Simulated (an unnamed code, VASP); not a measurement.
**One calculation of MgW, two programs**

File INCAR:

```
SYSTEM = MgW
PREC = Accurate
ENCUT = 600
EDIFF = 1E-6
ISMEAR = -1
SIGMA = 0.1
LREAL = .FALSE.
LASPH = .TRUE.
NELM = 120
ALGO = Normal
ISIF = 2
LWAVE = .FALSE.
LCHARG = .FALSE.
GGA = PE
NBANDS = 15
GGA_COMPAT = .FALSE.
```

Contents of KPOINTS:

```
Automatic mesh
0
G
  11 11 11
  0 0 0
```

Contents of POSCAR:

```
MgW
1.0
    3.1803650000      0.0000000000      0.0000000000
    0.0000000000      3.1803650000      0.0000000000
    0.0000000000      0.0000000000      3.1803650000
Mg W
1 1
Direct
    0.0000000000      0.0000000000      0.0000000000
    0.5000000000      0.5000000000      0.5000000000
```

Input for the unnamed code:

```yaml
crystal:
  lattice:
    - [3.180365, 0.0, 0.0]
    - [0.0, 3.180365, 0.0]
    - [0.0, 0.0, 3.180365]
  atoms:
    - { symbol: Mg, position: [0.0, 0.0, 0.0] }
    - { symbol: W, position: [0.5, 0.5, 0.5] }
  symmetry: { tolerance: 0.0003 }
kpoints:
  mp_grid: { grid: [11, 11, 11], shift: [0, 0, 0] }
  band_path:
    path:
      - [0.0, 0.0, 0.0]
      - [0.0, 0.5, 0.0]
      - [0.5, 0.5, 0.0]
      - [0.0, 0.0, 0.0]
      - [0.5, 0.5, 0.5]
      - [0.0, 0.5, 0.0]
      - [0.5, 0.5, 0.5]
      - [0.5, 0.5, 0.0]
    npoints: 20
magnetization:
  spin_polarized: false
scf:
  occupations: { method: fermi_dirac }
  lower_state_search: "off"
  max_iter: 200
hamiltonian:
  pseudopotentials: { kind: paw }
  xc: pbe
basis:
  ecutwfc: 420
  fft_grid_basis: typed
output:
  forces: true
  stress: true
  eigenvalues: true
  bader: true
  populations: true
  elf: true
  write_potential: true
  volumetric_format: npy
  dos:
    e_range: [-12, 8]
    de: 0.05
    projected: { site_lists: { Mg: [Mg], W: [W] } }
  write_density: true
checkpoint:
  read: saved_state
```

Alike in both runs: task single point; functional PBE; k mesh 11 × 11 × 11; no spin polarisation.

|  | VASP | unnamed code |
| --- | --- | --- |
| version | VASP 6.6.1 | unnamed code |
| potentials or method | VASP PAW PBE potentials, release 64 (Mg, W_sv), cutoff 600 eV | PAW plane waves |
| occupations | fermi-dirac, width 0.1 eV | fermi-dirac |
| valence electrons in the cell | 16 | 24 |

The unnamed code gave:

* pressure (GPa): 7.6

Question: Which values does VASP return?

Answer: Pressure (GPa): 7.7.

VASP's potentials hold 16 valence electrons a cell and the unnamed code's 24, so a difference there can come from the potentials and not from the codes.

Neither program's run includes spin-orbit coupling.

Run times:

|  | unnamed code | VASP |
| --- | --- | --- |
| wall time | 12 s | not given |
| run on | 1 thread | 1 core |
| processor | Intel Xeon 6975P-C (Granite Rapids) | AMD EPYC 9R45 (Zen 5) |
| launch command | `dft run input.yaml --threads 1 --pin off --max-ram 2560MiB --backend cpu --events-out ev --progress --plain --runs-dir out` | `mpirun -np 1 vasp_std > vasp.out` |

Each run was timed once on a shared host, so it is rough. A time includes anything else that the run computed. The unnamed code was a development build. These times show the scale of the cost.
